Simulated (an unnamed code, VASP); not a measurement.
**Hf: VASP beside the unnamed code**

```
Hf
1.0
     0.00000    6.18497    0.00000
    -5.35634   -3.09249    0.00000
     0.00000    0.00000   23.30680
Hf
12
Direct
  0.33333 0.16667 0.30034
  0.33333 0.66667 0.30034
  0.83333 0.16667 0.30034
  0.83333 0.66667 0.30034
  0.16667 0.33333 0.40524
  0.17063 0.83698 0.40454
  0.66634 0.32937 0.40454
  0.66302 0.83366 0.40454
  0.33610 0.17142 0.51512
  0.32858 0.66468 0.51512
  0.83532 0.16390 0.51512
  0.83333 0.66667 0.51137
```

Alike in both runs: task single point; functional PBE; dispersion D3(BJ); k mesh 6 × 6 × 1; occupations methfessel-paxton of order 1, width 0.1 eV; no spin polarisation.

|  | VASP | unnamed code |
| --- | --- | --- |
| version | VASP 6.6.1 | unnamed code |
| potentials or method | VASP PAW PBE potentials, release 64 (Hf_pv) | scalar-relativistic, plane waves, PAW |
| plane-wave cutoff (eV) | 400 | 420 |
| valence electrons in the cell | 120 | 312 |

```tsv
	VASP	unnamed code	unnamed code less VASP
gap on the k mesh at the Fermi level (eV)	none	none	-
rms of the force components (eV/Å)	0.165	0.167	+0.0017
```

Atom by atom the forces differ by 0.019 eV/Å (rms over components). A gap of «none» marks a metal or a gap that the smearing closes. VASP's potentials hold 120 valence electrons a cell and the unnamed code's 312, so a difference there can come from the potentials and not from the codes. The unnamed code's warnings: xc potential rough in thin density.

Neither program's run includes spin-orbit coupling.

Time and hardware:

- unnamed code: 29 s of wall time on 4 threads of an Intel Xeon 6975P-C (Granite Rapids), started by `dft run input.yaml --threads 4 --pin off --max-ram 12288MiB --backend cpu --events-out ev --progress --plain --runs-dir out`.

Each run was timed once on a shared host, so it is rough. A run may also have computed things that aren't shown. The unnamed code was a development build. These times show the scale of the cost.
